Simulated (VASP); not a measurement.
## PbF2: single point with BLYP

PbF2:

```
Pb F
1.0
     0.00000    3.03119    3.03119
     3.03119    0.00000    3.03119
     3.03119    3.03119    0.00000
Pb F
1 2
Direct
  0.00000 0.00000 0.00000
  0.25000 0.25000 0.25000
  0.75000 0.75000 0.75000
```

```
Program             : VASP 6.6.1
Task                : single point
Functional          : BLYP
Potentials or basis : VASP PAW PBE potentials, release 64 (Pb_d, F)
Cutoff              : 600 eV
k mesh              : 8 × 8 × 8
Occupations         : gaussian, width 0.05 eV
Spin                : no spin polarisation
```

```yaml
Pressure: 0.0 GPa
Band_gap_on_the_k_mesh: 4.47 eV (least direct gap 4.61 eV)
```

Levels at points of the mesh, in eV from the valence-band top:
| k point | band 10 | band 11 | band 12 | band 13 | band 14 | band 15 | band 16 | band 17 | band 18 | band 19 |
| --- | --- | --- | --- | --- | --- | --- | --- | --- | --- | --- |
| (0.00, 0.00, 0.00) | -2.06 | -2.06 | -1.59 | -1.59 | -1.59 | 6.70 | 6.70 | 6.70 | 10.58 | 15.11 |
| (0.50, 0.00, 0.00) | -2.22 | -2.22 | -1.75 | -1.75 | 0.00 | 5.06 | 7.45 | 7.45 | 13.20 | 13.67 |
| (0.50, 0.50, 0.00) | -3.01 | -1.22 | -1.22 | -1.21 | -0.14 | 4.47 | 7.65 | 7.65 | 9.18 | 14.04 |

Wall time 52 s on 1 thread of Intel Xeon 8481C, on a shared host, peak memory 0.22 GiB.

Caveat: the PAW data sets were made with another functional, which shifts forces and pressure a little; spin-orbit coupling is left out, which moves the levels of the heavy elements. A k mesh can miss the band edges.
